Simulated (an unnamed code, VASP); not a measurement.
AlGa2: VASP beside the unnamed code

```xyz
6
Lattice="2.9460 0.0000 0.0000 -1.4730 2.5513 0.0000 0.0000 0.0000 14.2995" Properties=species:S:1:pos:R:3 pbc="T T T"
Al    0.0000    0.0000    0.0000
Al    0.0000    0.0000    7.1497
Ga    0.0000    1.7008   12.0462
Ga    0.0000    1.7008    9.4031
Ga    1.4730    0.8504    2.2533
Ga    1.4730    0.8504    4.8964
```

Change from the starting cell: species swapped into the VS2 type (P6_3/mmc, No. 194).

Alike in both runs: functional PBE; k mesh 12 × 12 × 4; occupations gaussian, width 0.1 eV; no spin polarisation.

The unnamed code relaxed the structure, and its values are those at the end. VASP's run is a single point on that final structure, the one shown.

|  | VASP | unnamed code |
| --- | --- | --- |
| version | VASP 6.6.1 | unnamed code |
| potentials or method | VASP PAW PBE potentials, release 64 (Al, Ga_d) | scalar-relativistic, plane waves, PAW |
| plane-wave cutoff (eV) | 520 | 420 |
| valence electrons in the cell | 58 | 58 |

The unnamed code gave:

* gap on the k mesh at the Fermi level (eV): none
* pressure (GPa): 0.0

Problem. Estimate VASP's values.

Solution. gap on the k mesh at the Fermi level (eV): none; pressure (GPa): 0.1.

A gap of «none» marks a metal or a gap that the smearing closes. The functional is the same, so the differences come from potentials, cutoffs and numerics.

Run times:

|  | VASP | unnamed code |
| --- | --- | --- |
| wall time | not given | 70 s |
| run on | 1 core | 1 thread |
| processor | Intel Xeon 6975P-C (Granite Rapids) | AMD EPYC 7R43 (Zen 3) |
| launch command | `mpirun -np 1 vasp_std > vasp.out` | `dft run input.yaml --threads 1 --pin off --max-ram 2560MiB --backend cpu --events-out ev --progress --plain --runs-dir out` |

Each time is that of a single run on a host shared with other jobs, which can slow it. The unnamed code's time covers its whole relaxation, of 6 steps. The unnamed code was a development build. These times show the scale of the cost.
